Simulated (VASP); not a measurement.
**CdSe: relaxation of cell and atoms with PBE**

The system is CdSe.

```
CELL_PARAMETERS angstrom
0.00000 3.09839 3.09839
3.09839 0.00000 3.09839
3.09839 3.09839 0.00000
ATOMIC_POSITIONS crystal
Cd 0.00000 0.00000 0.00000
Se 0.25000 0.25000 0.25000
```

| Quantity | Value |
| --- | --- |
| Program | VASP 6.6.1 |
| Task | relaxation of cell and atoms |
| Functional | PBE |
| Potentials or basis | VASP PAW PBE potentials, release 64 (Cd, Se) |
| Cutoff | 500 eV |
| k mesh | 8 × 8 × 8 |
| Occupations | gaussian, width 0.02 eV |
| Spin | no spin polarisation |
| Dipole correction | no |
| Further INCAR settings | ALGO = Normal; EDIFF = 1e-07; IBRION = 2; EDIFFG = -0.002; NSW = 100; ISIF = 3 |

| Item | Value |
| --- | --- |
| Relaxed volume | 29.89 Å³/atom |
| Relaxed cell | a = 4.389 Å, b = 4.389 Å, c = 4.389 Å, α = 60.00°, β = 60.00°, γ = 60.00° |
| Space group after relaxing (to 0.1 Å) | F-43m (No. 216) |
| Energy gained by relaxing | 0.1 meV/atom |
| Ionic steps | 3 |
| Pressure after relaxing | 0.0 GPa |
| Band gap on the k mesh | 0.48 eV |

Step by step:
| step | energy change (eV) | largest force (eV/Å) | pressure (GPa) | volume (Å³) |
| --- | --- | --- | --- | --- |
| 1 | 0.0000 | 0.0000 | 0.22 | 59.49 |
| 2 | -0.0002 | 0.0000 | -0.05 | 59.85 |
| 3 | -0.0002 | 0.0000 | 0.00 | 59.78 |

Final structure:
```
Cd Se
1.0
     0.00000    3.10351    3.10351
     3.10351    0.00000    3.10351
     3.10351    3.10351    0.00000
Cd Se
1 1
Direct
  0.00000 0.00000 0.00000
  0.25000 0.25000 0.25000
```

Levels at points of the mesh, in eV from the valence-band top:
```csv
k point,band 5,band 6,band 7,band 8,band 9,band 10,band 11,band 12,band 13
"(0.00, 0.00, 0.00)",-7.44,-7.44,0.00,0.00,0.00,0.48,5.93,5.93,5.93
"(0.50, 0.00, 0.00)",-7.42,-7.18,-4.05,-0.67,-0.67,2.31,6.42,6.42,7.24
"(0.50, 0.50, 0.00)",-7.39,-7.13,-3.81,-1.65,-1.65,3.25,3.69,8.84,9.86
```

Wall time 27 s on 1 thread of Intel Xeon 8481C, with other jobs on the host, peak memory 0.19 GiB.

Caveat: semilocal functionals underestimate gaps, and a narrow one can read as zero.
